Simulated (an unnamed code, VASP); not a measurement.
## One calculation of H2Os, two programs

Contents of INCAR:

```
PREC = Accurate
ENCUT = 600
EDIFF = 1E-6
ISMEAR = 0
SIGMA = 0.1
LREAL = False
LASPH = True
NELM = 100
ALGO = Normal
ISIF = 3
LWAVE = False
LCHARG = False
GGA = PE
IBRION = 2
NSW = 90
EDIFFG = -0.04
```

The input KPOINTS:

```
Automatic mesh
0
Gamma
  6 6 2
```

POSCAR

```
H2Os
1.0
    2.5840269312      0.0000000000      0.0000000000
   -0.0251129472      2.6203159247      0.0000000000
   -0.3195558887     -1.0588448015      9.3618833510
H Os
4 2
Direct
    0.5963392076      0.7795761881      0.8912318301
    0.5338667450      0.4553872865      0.3783760311
    0.0819287500      0.0499760281      0.6098570877
    0.6281419816      0.8946608138      0.1587553606
    0.0490256785      0.9869361936      0.4379652896
    0.1106976372      0.8334634901      0.0238144011
```

Input for the unnamed code:

```yaml
crystal:
  lattice:
    - [2.5840269312, 0.0, 0.0]
    - [-0.0251129472, 2.6203159247, 0.0]
    - [-0.3195558887, -1.0588448015, 9.361883351]
  atoms:
    - { symbol: H, position: [0.5963392076, 0.7795761881, 0.8912318301] }
    - { symbol: H, position: [0.533866745, 0.4553872865, 0.3783760311] }
    - { symbol: H, position: [0.08192875, 0.0499760281, 0.6098570877] }
    - { symbol: H, position: [0.6281419816, 0.8946608138, 0.1587553606] }
    - { symbol: Os, position: [0.0490256785, 0.9869361936, 0.4379652896] }
    - { symbol: Os, position: [0.1106976372, 0.8334634901, 0.0238144011] }
basis:
  ecutwfc: 420
kpoints:
  mp_grid: { grid: [6, 6, 2] }
hamiltonian:
  xc: pbe
scf:
  occupations: { method: gaussian, width: 0.1 }
  lower_state_search: "off"
output:
  forces: true
  stress: true
  eigenvalues: true
relax:
  adjacent_minimum: "off"
  f_tol: 0.04
  max_steps: 70
  cell: { stress_tol: 0.4 }
```

Change from the starting cell: the structure that the rattled cell fell into.

Alike in both runs: task relaxation of cell and atoms; functional PBE; k mesh 6 × 6 × 2; occupations gaussian, width 0.1 eV; no spin polarisation.

|  | VASP | unnamed code |
| --- | --- | --- |
| version | VASP 6.6.1 | unnamed code |
| potentials or method | VASP PAW PBE potentials, release 64 (H, Os), cutoff 600 eV | scalar-relativistic, plane waves, PAW |
| valence electrons in the cell | 20 | 36 |

VASP gave:

```
gap on the k mesh at the Fermi level, each at its own relaxed structure (eV) : none
relaxed volume (Å³/atom)                                                     : 10.60
relaxed length of the cell vector where the two differ most (Å)              : 9.419
```

Problem. Which values does the unnamed code return?

Solution. gap on the k mesh at the Fermi level, each at its own relaxed structure (eV): none; relaxed volume (Å³/atom): 10.57; relaxed length of the cell vector where the two differ most (Å): 9.401.

A gap of «none» marks a metal or a gap that the smearing closes. VASP's potentials hold 20 valence electrons a cell and the unnamed code's 36, so a difference there can come from the potentials and not from the codes.

The k mesh is coarse, so the values compare programs but aren't converged. Spin-orbit coupling is off throughout.

Cost of the runs:

|  | unnamed code | VASP |
| --- | --- | --- |
| wall time | 31 s | not given |
| run on | 1 thread | 1 core |
| processor | Arm Neoverse V2 | Intel Xeon 6975P-C (Granite Rapids) |
| launch command | `dft run input.yaml --threads 1 --pin off --max-ram 2560MiB --backend cpu --events-out ev --progress --plain --runs-dir out` | `mpirun -np 1 vasp_std > vasp.out` |

Each run was timed once on a shared host, so it is rough. The unnamed code's time covers its whole relaxation, of 6 steps. The unnamed code was a development build.
